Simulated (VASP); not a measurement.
# Bi2Te2Se (R-3m) in VASP: single point with PBEsol+D3(BJ)

Aim: the single point of Bi2Te2Se with PBEsol+D3(BJ).

Program: VASP 6.6.1. These are calculated values, not measurements. Logs are shortened: lines on timing, memory, paths and dates and some standing lists are left out, and cuts for length are marked.

## 1. The cell of the first run

It takes space group R-3m (No. 166, trigonal). The conventional cell has a = 4.322 Å, b = 4.322 Å, c = 31.757 Å, α = 90.00°, β = 90.00°, γ = 120.00°. Within 4.0 Å of Bi (site symmetry 3m) lie 3 Te at 3.05 Å and 3 Se at 3.11 Å. Within 4.0 Å of Te (site symmetry 3m) lie 3 Bi at 3.05 Å. Se (site symmetry -3m) has 6 Bi at 3.11 Å within 4.1 Å.

## 2. Single point, PBEsol+D3(BJ)

Contents of INCAR:

```
PREC = Accurate ; ENCUT = 500
EDIFF = 1E-6 ; ISMEAR = 0
SIGMA = 0.1 ; LREAL = F
LASPH = T ; NELM = 120
ALGO = Normal ; ISIF = 2
LWAVE = F ; LCHARG = F
GGA = PS ; IVDW = 12
NBANDS = 32 ; GGA_COMPAT = F
```

Contents of KPOINTS:

```
regular mesh
0
Gamma
  6 6 6
```

Contents of POSCAR:

```
Bi2Te2Se
1.0
    2.1609687617      1.2476358963     10.5855712543
   -2.1609687617      1.2476358963     10.5855712543
    0.0000000000     -2.4952717926     10.5855712543
Bi Te Se
2 2 1
Direct
    0.6082787600      0.6082787600      0.6082787600
    0.3917212400      0.3917212400      0.3917212400
    0.2195951300      0.2195951300      0.2195951300
    0.7804048700      0.7804048700      0.7804048700
    0.0000000000      0.0000000000      0.0000000000
```

Potentials or basis: VASP PAW PBE potentials, release 64 (Bi_d, Te, Se).

Launch:

```bash
$ cat potpaw_PBE.64/Bi_d/POTCAR potpaw_PBE.64/Te/POTCAR potpaw_PBE.64/Se/POTCAR > POTCAR
$ mpirun -np 1 vasp_std > vasp.out
```

OUTCAR:

```text
PREC = Accurate
   ENCUT = 500
   EDIFF = 1E-6
   ISMEAR = 0
   LREAL = F
   LASPH = T
   NELM = 120
   ISIF = 2
   GGA = PS
   IVDW = 12
 IVDW          = 12

 ion  position               nearest neighbor table
   1  0.608  0.608  0.608-   3 3.05   3 3.05   3 3.05   5 3.11   5 3.11   5 3.11
   2  0.392  0.392  0.392-   4 3.05   4 3.05   4 3.05   5 3.11   5 3.11   5 3.11
   3  0.220  0.220  0.220-   1 3.05   1 3.05   1 3.05
   4  0.780  0.780  0.780-   2 3.05   2 3.05   2 3.05
   5  0.000  0.000  0.000-   1 3.11   1 3.11   2 3.11   2 3.11   1 3.11   2 3.11

  LATTYP: Found a trigonal (rhomboedric) cell.
 ALAT       =    10.8756930859
 COS(alpha) =     0.9210389187

  Lattice vectors:

 A1 = (   2.1609687617,   1.2476358963,  10.5855712543)
 A2 = (  -2.1609687617,   1.2476358963,  10.5855712543)
 A3 = (   0.0000000000,  -2.4952717926,  10.5855712543)

Analysis of symmetry for initial positions (statically):
=====================================================================
 Subroutine PRICEL returns:
 Original cell was already a primitive cell.

 Routine SETGRP: Setting up the symmetry group for a
 trigonal (rhombohedral) supercell.

 Subroutine GETGRP returns: Found 12 space group operations
 (whereof 12 operations were pure point group operations)
 out of a pool of 12 trial point group operations.

The static configuration has the point symmetry D_3d.

Analysis of symmetry for dynamics (positions and initial velocities):
=====================================================================
 Subroutine PRICEL returns:
 Original cell was already a primitive cell.

 Routine SETGRP: Setting up the symmetry group for a
 trigonal (rhombohedral) supercell.

 Subroutine GETGRP returns: Found 12 space group operations
 (whereof 12 operations were pure point group operations)
 out of a pool of 12 trial point group operations.

The dynamic configuration has the point symmetry D_3d.

 Subroutine INISYM returns: Found 12 space group operations
 (whereof 12 operations are pure point group operations),
 and found     1 'primitive' translations

----------------------------------------------------------------------------------------

                                     Primitive cell

  volume of cell :     171.2387

  direct lattice vectors                    reciprocal lattice vectors
     2.160968762  1.247635896 10.585571254     0.231377708  0.133585982  0.031489404
    -2.160968762  1.247635896 10.585571254    -0.231377708  0.133585982  0.031489404
     0.000000000 -2.495271793 10.585571254     0.000000000 -0.267171964  0.031489404

  length of vectors
    10.875693086 10.875693086 10.875693086     0.269021265  0.269021265  0.269021265

  position of ions in fractional coordinates (direct lattice)
     0.608278760  0.608278760  0.608278760
     0.391721240  0.391721240  0.391721240
     0.219595130  0.219595130  0.219595130
     0.780404870  0.780404870  0.780404870
     0.000000000  0.000000000  0.000000000

  ion indices of the primitive-cell ions
   primitive index   ion index
                 1           1
                 2           2
                 3           3
                 4           4
                 5           5

----------------------------------------------------------------------------------------

 KPOINTS: regular mesh

Automatic generation of k-mesh.
 Grid dimensions read from file:
 generate k-points for:    6    6    6

 Generating k-lattice:

  Cartesian coordinates                     Fractional coordinates (reciprocal lattice)
     0.038562951  0.022264330  0.005248234     0.166666667  0.000000000  0.000000000
    -0.038562951  0.022264330  0.005248234     0.000000000  0.166666667  0.000000000
     0.000000000 -0.044528661  0.005248234     0.000000000  0.000000000  0.166666667

  Length of vectors
     0.044836878  0.044836878  0.044836878

  Shift w.r.t. Gamma in fractional coordinates (k-lattice)
     0.000000000  0.000000000  0.000000000

 Subroutine IBZKPT returns following result:
 ===========================================

 Found     32 irreducible k-points:

 Following reciprocal coordinates:
            Coordinates               Weight
  0.000000  0.000000  0.000000      1.000000
  0.166667 -0.000000  0.000000      6.000000
  0.333333 -0.000000 -0.000000      6.000000
  0.500000 -0.000000  0.000000      3.000000
  0.166667  0.166667  0.000000      6.000000
  0.333333  0.166667  0.000000     12.000000
[... 16 lines left out ...]
  0.500000  0.500000  0.166667      6.000000
 -0.333333  0.500000  0.166667     12.000000
 [... further k-points ...]
   k-points           NKPTS =     32   k-points in BZ     NKDIM =     32   number of bands    NBANDS=     32
   number of dos      NEDOS =    301   number of ions     NIONS =      5
   total plane-waves  NPLWV = 512000
   dimension x,y,z NGX =    80 NGY =   80 NGZ =   80
   dimension x,y,z NGXF=   160 NGYF=  160 NGZF=  160
   ions per type =               2   2   1
   NGX,Y,Z   is equivalent  to a cutoff of  12.23, 12.23, 12.23 a.u.
   NGXF,Y,Z  is equivalent  to a cutoff of  24.46, 24.46, 24.46 a.u.
 SYSTEM =  unknown system
   PREC   = accura    normal or accurate (medium, high low for compatibility)
   ISTART =      0    job   : 0-new  1-cont  2-samecut
   ICHARG =      2    charge: 1-file 2-atom 10-const
   ISPIN  =      1    spin polarized calculation?
   LNONCOLLINEAR =      F non collinear calculations
   LSORBIT =      F    spin-orbit coupling
   LASPH  =      T    aspherical Exc in radial PAW
   ENCUT  =  500.0 eV  36.75 Ry    6.06 a.u.  19.83 19.83 19.83*2*pi/ulx,y,z
   NELM   =    120;   NELMIN=  2; NELMDL= -5     # of ELM steps
   EDIFF  = 0.1E-05   stopping-criterion for ELM
   LREAL  =      F    real-space projection
   EDIFFG = 0.1E-04   stopping-criterion for IOM
   NSW    =      0    number of steps for IOM
   IBRION =     -1    ionic relax: 0-MD 1-quasi-New 2-CG
   NFREE  =      0    steps in history (QN), initial steepest desc. (CG)
   ISIF   =      2    stress and relaxation
   ISYM   =      2    0-nonsym 1-usesym 2-fastsym
   POTIM  = 0.5000    time-step for ionic-motion
   TEBEG  =    0.0;   TEEND  =   0.0 temperature during run
   PSTRESS=    0.0 pullay stress
   NELECT =      48.0000    total number of electrons
   NUPDOWN=      -1.0000    fix difference up-down
   EMIN   =  10.00;   EMAX   =-10.00  energy-range for DOS
   EFERMI =   0.00;   METHOD = LEGACY
   ISMEAR =     0;   SIGMA  =   0.10  broadening in eV -4-tet -1-fermi 0-gaus
   EFERMI_NEDOS =   21; number of points for ismear=-14 and -15
   IALGO  =     38    algorithm
   IMIX   =      4    mixing-type and parameters
     AMIX     =   0.40;   BMIX     =  1.00
     AMIX_MAG =   1.60;   BMIX_MAG =  1.00
  volume/ion in A,a.u.               =      34.25       231.12
  Fermi-wavevector in a.u.,A,eV,Ry     =   1.071407  2.024666 15.618313  1.147914
  Thomas-Fermi vector in A             =   2.207147
   LORBIT       =      0    0 simple, 1 ext, 2 COOP (PROOUT), +10 PAW based schemes
   GGA     = PS    functional components
   LHFCALC =     F    Hartree Fock is set to
   AEXX    =    0.0000 exact exchange contribution
   IVDW    =    12    specifies the selected vdW correction
   LEPSILON=     F    determine dielectric tensor
   LRPA    =     F    only Hartree local field effects (RPA)
 non-spin polarized calculation
 Gauss-broadening in eV      SIGMA  =   0.10
  energy-cutoff  :      500.00
  volume of cell :      171.24
 maximum number of plane-waves:      4376
   NGX = 39   NGY = 39   NGZ = 39

 number of electron      48.0000004 magnetization

 Free energy of the ion-electron system (eV)
  ---------------------------------------------------
  ext. energy  EPLUGINS =         0.00000000
  ---------------------------------------------------
  free energy    TOTEN  =       -20.90017649 eV

  energy without entropy =      -20.90016585  energy(sigma->0) =      -20.90017117

 E-fermi :   4.8475     XC(G=0):  -9.1876

 val. band max:        4.6483624223   @ k =   0.0000   0.0000   0.0000
 cond. band min:       5.0451558152   @ k =   0.0000   0.0000   0.0000
 fundamental gap:      0.3967933929
 Fermi energy:         4.8474511672

 k-point     1 :       0.0000    0.0000    0.0000
  band No.  band energies     occupation
      1     -18.1014      2.00000
      2     -18.1014      2.00000
      3     -18.0991      2.00000
      4     -18.0991      2.00000
      5     -18.0914      2.00000
      6     -18.0897      2.00000
[... 24 lines left out ...]
     31      10.4368      0.00000
     32      11.0835      0.00000

 k-point     2 :       0.1667   -0.0000    0.0000
  band No.  band energies     occupation
      1     -18.1038      2.00000
      2     -18.1008      2.00000
      3     -18.0977      2.00000
      4     -18.0955      2.00000
      5     -18.0908      2.00000
      6     -18.0892      2.00000
[... 24 lines left out ...]
     31       9.6755      0.00000
     32      10.4636      0.00000

 k-point     3 :       0.3333   -0.0000   -0.0000
  band No.  band energies     occupation
      1     -18.1101      2.00000
      2     -18.1055      2.00000
      3     -18.0945      2.00000
      4     -18.0937      2.00000
      5     -18.0904      2.00000
      6     -18.0899      2.00000
[... 24 lines left out ...]
     31       8.9235      0.00000
     32      10.6336      0.00000

 k-point     4 :       0.5000   -0.0000    0.0000
  band No.  band energies     occupation
      1     -18.1137      2.00000
      2     -18.1081      2.00000
      3     -18.0961      2.00000
      4     -18.0939      2.00000
      5     -18.0913      2.00000
      6     -18.0888      2.00000
[... 24 lines left out ...]
     31       8.5256      0.00000
     32      10.3805      0.00000

 k-point     5 :       0.1667    0.1667    0.0000
  band No.  band energies     occupation
      1     -18.1038      2.00000
      2     -18.1008      2.00000
      3     -18.0977      2.00000
      4     -18.0955      2.00000
      5     -18.0908      2.00000
      6     -18.0892      2.00000
[... 584 lines left out ...]
     31       9.3075      0.00000
     32      10.2093      0.00000

 k-point    22 :      -0.1667    0.3333    0.1667
  band No.  band energies     occupation
      1     -18.1093      2.00000
      2     -18.1049      2.00000
      3     -18.0964      2.00000
      4     -18.0933      2.00000
      5     -18.0916      2.00000
      6     -18.0895      2.00000
[... 24 lines left out ...]
     31       9.1471      0.00000
     32      10.9359      0.00000

 k-point    23 :       0.5000    0.5000    0.1667
  band No.  band energies     occupation
      1     -18.1101      2.00000
      2     -18.1055      2.00000
      3     -18.0945      2.00000
      4     -18.0937      2.00000
      5     -18.0904      2.00000
      6     -18.0899      2.00000
[... 24 lines left out ...]
     31       8.8922      0.00000
     32      10.3634      0.00000

 k-point    24 :      -0.3333    0.5000    0.1667
  band No.  band energies     occupation
      1     -18.1093      2.00000
      2     -18.1049      2.00000
      3     -18.0964      2.00000
      4     -18.0933      2.00000
      5     -18.0917      2.00000
      6     -18.0895      2.00000
[... 24 lines left out ...]
     31       9.2375      0.00000
     32      10.5340      0.00000

 [... further k-points ...]

------------------------ aborting loop because EDIFF is reached ----------------------------------------

 Edisp (eV)   -1.95458

 E8    (eV) :    -1.3465

  FORCE on cell =-STRESS in cart. coord.  units (eV):
  Direction    XX          YY          ZZ          XY          YZ          ZX
  --------------------------------------------------------------------------------------
  -------------------------------------------------------------------------------------
  Total      -3.50640    -3.50640    -3.54331     0.00000     0.00000    -0.00000
  in kB     -32.80724   -32.80724   -33.15258     0.00000     0.00000    -0.00000
  external pressure =      -32.92 kB  Pullay stress =        0.00 kB

 VOLUME and BASIS-vectors are now :
 -----------------------------------------------------------------------------
  energy-cutoff  :      500.00
  volume of cell :      171.24
      direct lattice vectors                 reciprocal lattice vectors
     2.160968762  1.247635896 10.585571254     0.231377708  0.133585982  0.031489404
    -2.160968762  1.247635896 10.585571254    -0.231377708  0.133585982  0.031489404
     0.000000000 -2.495271793 10.585571254     0.000000000 -0.267171964  0.031489404

 POSITION                                       TOTAL-FORCE (eV/Angst)
 -----------------------------------------------------------------------------------
      0.00000      0.00000     19.31693         0.000000     -0.000000      0.081132
      0.00000      0.00000     12.43978         0.000000      0.000000     -0.081132
      0.00000      0.00000      6.97362         0.000000     -0.000000      0.016742
      0.00000      0.00000     24.78309         0.000000     -0.000000     -0.016742
      0.00000      0.00000      0.00000         0.000000     -0.000000      0.000000
 -----------------------------------------------------------------------------------
    total drift:                                0.000000      0.000000     -0.000000

  FREE ENERGIE OF THE ION-ELECTRON SYSTEM (eV)
  ---------------------------------------------------
  free  energy   TOTEN  =       -22.8547537879 eV

  energy  without entropy=      -22.8547431454  energy(sigma->0) =      -22.85474847
```

Run time: 27 min. Hardware: 1 thread of Oxide Virtual Turin-like, shared host; peak memory 0.95 GiB.

What came out:

```yaml
Free_energy: -22.8548 eV
Pressure: -3.3 GPa
Largest_force: 0.081 eV/Å
Band_gap_on_the_k_mesh: 0.40 eV
Dispersion_energy_per_atom: -0.391 eV
```

Forces in eV/Å, atoms in the order of the input:
```
Bi   0.000  0.000  0.081
Bi   0.000  0.000 -0.081
Te   0.000  0.000  0.017
Te   0.000  0.000 -0.017
Se   0.000  0.000  0.000
```

Caveat: the cell stands under tension; the PAW data sets were made with another functional, which shifts forces and pressure a little; spin-orbit coupling is left out, which moves the levels of the heavy elements.
